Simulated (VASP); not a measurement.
Wanted: the native input for a VASP 6.6.1 run.

- Task: single point
- Functional: HSE06
- Potentials or basis: VASP PAW PBE potentials, release 64 (Na_pv, Cl)
- Cutoff: 520 eV
- k mesh: 6 × 6 × 6
- Occupations: gaussian, width 0.01 eV
- Spin: no spin polarisation
- Dipole correction: no
- Grid for exact exchange (PRECFOCK): Normal
- Further INCAR settings: ALGO = Normal; EDIFF = 1e-07; NBANDS = 14
- Share of exact exchange: 0.25
- Screening parameter: 0.2079 1/Å

Crystal: NaCl.

```xyz
2
Lattice="0.0000 2.8588 2.8588 2.8588 0.0000 2.8588 2.8588 2.8588 0.0000" Properties=species:S:1:pos:R:3 pbc="T T T"
Na    0.0000    0.0000    0.0000
Cl    2.8588    2.8588    2.8588
```

This cell differs from its parent crystal: strain +2.0%.

The input as run:

POSCAR

```
NaCl
1.0
    0.0000000000      2.8587528019      2.8587528019
    2.8587528019      0.0000000000      2.8587528019
    2.8587528019      2.8587528019      0.0000000000
Na Cl
1 1
Direct
    0.0000000000      0.0000000000      0.0000000000
    0.5000000000      0.5000000000      0.5000000000
```

INCAR.step1

```
SYSTEM = NaCl
ALGO     = Normal         ! electronic algorithm
EDIFF    = 1E-5           ! SCF threshold, eV
ENCUT    = 520            ! plane-wave cutoff, eV
GGA      = PE             ! functional
ISIF     = 2              ! what is computed and relaxed
ISMEAR   = 0              ! smearing method
LASPH    = .TRUE.         ! aspherical terms in the spheres
LREAL    = .FALSE.        ! projectors in reciprocal space
LWAVE    = .TRUE.         ! write WAVECAR
NBANDS   = 14             ! bands
NELM     = 60             ! most SCF steps
PREC     = Accurate       ! precision mode
SIGMA    = 0.01           ! smearing width, eV
```

INCAR.step2

```
SYSTEM = NaCl
ALGO     = Normal         ! electronic algorithm
EDIFF    = 1E-7           ! SCF threshold, eV
ENCUT    = 520            ! plane-wave cutoff, eV
GGA      = PE             ! functional
HFSCREEN = 0.2079         ! screening, 1/A
ISIF     = 2              ! what is computed and relaxed
ISMEAR   = 0              ! smearing method
ISTART   = 1            
LASPH    = .TRUE.         ! aspherical terms in the spheres
LCHARG   = .TRUE.         ! write CHGCAR
LELF     = .TRUE.         ! ELF
LHFCALC  = .TRUE.         ! exact exchange
LREAL    = .FALSE.        ! projectors in reciprocal space
LVHAR    = .TRUE.       
LWAVE    = .FALSE.        ! write WAVECAR
NBANDS   = 14             ! bands
NELM     = 60             ! most SCF steps
PREC     = Accurate       ! precision mode
PRECFOCK = Normal       
SIGMA    = 0.01           ! smearing width, eV
```

KPOINTS

```
k-points
0
G
  6 6 6
  0 0 0
```

Potentials or basis: VASP PAW PBE potentials, release 64 (Na_pv, Cl).

Command:

```console
$ cat potpaw_PBE.64/Na_pv/POTCAR potpaw_PBE.64/Cl/POTCAR > POTCAR
$ cp INCAR.step1 INCAR
$ mpirun -np 1 vasp_std > vasp.out
$ cp INCAR.step2 INCAR
$ mpirun -np 1 vasp_std > vasp.out
```

Results of the run:

```yaml
Pressure: -0.8 GPa
Band_gap_on_the_k_mesh: 6.31 eV
```

Caveat: the cell differs from its parent crystal (strain +2.0%); the PAW data sets were made with another functional, which shifts forces and pressure a little.

It took 33 min on 1 thread of Intel(R) Xeon(R) Platinum 8375C CPU @ 2.90GHz (Ice Lake) (shared host), peak memory 0.28 GiB.
